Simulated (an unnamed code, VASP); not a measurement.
# Two plane-wave programs on Ba3Hf

Contents of INCAR:

```
ALGO = Normal
EDIFF = 1E-6
EDIFFG = -0.04
ENCUT = 600
GGA = PE
IBRION = 2
ISIF = 3
ISMEAR = 0
LASPH = True
LCHARG = False
LREAL = False
LWAVE = False
NELM = 100
NSW = 90
PREC = Accurate
SIGMA = 0.1
```

The input KPOINTS:

```
k-points
0
Gamma
  4 4 4
```

Contents of POSCAR:

```
Ba3Hf
1.0
    5.0598450255      0.0000000000      0.0000000000
    0.0000000000      5.0598450255      0.0000000000
    0.0000000000      0.0000000000      5.0598450255
Ba Hf
3 1
Direct
    0.0000000000      0.5000000000      0.5000000000
    0.5000000000      0.0000000000      0.5000000000
    0.5000000000      0.5000000000      0.0000000000
    0.0000000000      0.0000000000      0.0000000000
```

Input for the unnamed code:

```yaml
crystal:
  lattice:
    - [5.0598450255, 0.0, 0.0]
    - [0.0, 5.0598450255, 0.0]
    - [0.0, 0.0, 5.0598450255]
  atoms:
    - { symbol: Ba, position: [0.0, 0.5, 0.5] }
    - { symbol: Ba, position: [0.5, 0.0, 0.5] }
    - { symbol: Ba, position: [0.5, 0.5, 0.0] }
    - { symbol: Hf, position: [0.0, 0.0, 0.0] }
basis:
  ecutwfc: 420
kpoints:
  mp_grid: { grid: [4, 4, 4] }
hamiltonian:
  xc: pbe
scf:
  occupations: { method: gaussian, width: 0.1 }
  lower_state_search: "off"
output:
  forces: true
  stress: true
  eigenvalues: true
relax:
  adjacent_minimum: "off"
  f_tol: 0.04
  max_steps: 70
  cell: { stress_tol: 0.4 }
```

Alike in both runs: task relaxation of cell and atoms; functional PBE; k mesh 4 × 4 × 4; occupations gaussian, width 0.1 eV; no spin polarisation.

|  | VASP | unnamed code |
| --- | --- | --- |
| version | VASP 6.6.1 | unnamed code |
| potentials or method | VASP PAW PBE potentials, release 64 (Ba_sv, Hf_pv), cutoff 600 eV | scalar-relativistic, plane waves, PAW |
| valence electrons in the cell | 40 | 56 |

The unnamed code gave:

- gap on the k mesh at the Fermi level, each at its own relaxed structure (eV): none
- relaxed volume (Å³/atom): 43.57
- relaxed cell length with the largest relative difference (Å): 5.586

Problem. What did VASP give for the same quantities?

Solution. gap on the k mesh at the Fermi level, each at its own relaxed structure (eV): none; relaxed volume (Å³/atom): 44.55; relaxed cell length with the largest relative difference (Å): 5.627.

A gap of «none» marks a metal or a gap that the smearing closes. VASP's potentials hold 40 valence electrons a cell and the unnamed code's 56, so a difference there can come from the potentials and not from the codes.

Neither program's run includes spin-orbit coupling. Noted on VASP's run: the volume moved by over 15 %.

Cost of the runs:

- unnamed code: 7.3 s of wall time on 1 thread of an AMD EPYC 9R45 (Zen 5), started by `dft run input.yaml --threads 1 --pin off --max-ram 2560MiB --backend cpu --events-out ev --progress --plain --runs-dir out`.

Each time is that of a single run on a shared host, so it is rough. The unnamed code's time covers its whole relaxation, of 5 steps. The unnamed code was a development build.
